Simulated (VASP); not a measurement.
Write the native input for VASP 6.6.1 that does the following.

```yaml
Task: single point
Functional: r2SCAN
Potentials_or_basis: VASP PAW PBE potentials, release 64 (Ba_sv, Te)
Cutoff: 520 eV
k_mesh: 6 × 6 × 4
Occupations: gaussian, width 0.01 eV
Spin: no spin polarisation
Dipole_correction: no
Further_INCAR_settings: ALGO = Normal; EDIFF = 1e-06; NBANDS = 24
```

BaTe:

```
CELL_PARAMETERS angstrom
5.91185 0.00000 0.00000
-2.95593 5.11982 0.00000
0.00000 0.00000 6.93294
ATOMIC_POSITIONS crystal
Ba 0.33333 0.66667 0.93750
Ba 0.66667 0.33333 0.43750
Te 0.33333 0.66667 0.43750
Te 0.66667 0.33333 0.93750
```

The input as run:

POSCAR

```
BaTe
1.0
    5.9118534724      0.0000000000      0.0000000000
   -2.9559267362      5.1198152905      0.0000000000
    0.0000000000      0.0000000000      6.9329367218
Ba Te
2 2
Direct
    0.3333333333      0.6666666667     -0.0625000000
    0.6666666667      0.3333333333      0.4375000000
    0.3333333333      0.6666666667      0.4375000000
    0.6666666667      0.3333333333      0.9375000000
```

INCAR.step1

```
SYSTEM = BaTe
PREC = Accurate
ENCUT = 520
ISMEAR = 0
SIGMA = 0.01
LREAL = .FALSE.
LASPH = .TRUE.
NELM = 100
NBANDS = 24
GGA = PE
ALGO = Normal
EDIFF = 1E-4
LWAVE = .TRUE.
LCHARG = .FALSE.
```

INCAR.step2

```
SYSTEM = BaTe
PREC = Accurate
ENCUT = 520
EDIFF = 1E-6
ISMEAR = 0
SIGMA = 0.01
LREAL = .FALSE.
LASPH = .TRUE.
NELM = 100
ALGO = Normal
ISIF = 2
LWAVE = .FALSE.
LCHARG = .FALSE.
METAGGA = R2SCAN
LMIXTAU = .TRUE.
NBANDS = 24
ISTART = 1
```

KPOINTS

```
Automatic mesh
0
G
  6 6 4
  0 0 0
```

Potentials or basis: VASP PAW PBE potentials, release 64 (Ba_sv, Te).

Run with:

```bash
$ cat potpaw_PBE.64/Ba_sv/POTCAR potpaw_PBE.64/Te/POTCAR > POTCAR
$ cp INCAR.step1 INCAR
$ mpirun -np 1 vasp_std > vasp.out
$ cp INCAR.step2 INCAR
$ mpirun -np 1 vasp_std > vasp.out
```

It gave:

The pressure is 1.0 GPa. The band gap on the k mesh is 2.18 eV (least direct gap 2.48 eV).

Caveat: the structure was generated, so it needn't be the stable form of BaTe; the PAW data sets were made with another functional, which shifts forces and pressure a little; spin-orbit coupling is left out, which moves the levels of the heavy elements.

It took 6.4 min on 1 thread of Intel(R) Xeon(R) Platinum 8488C (Sapphire Rapids) (shared host), peak memory 0.44 GiB.
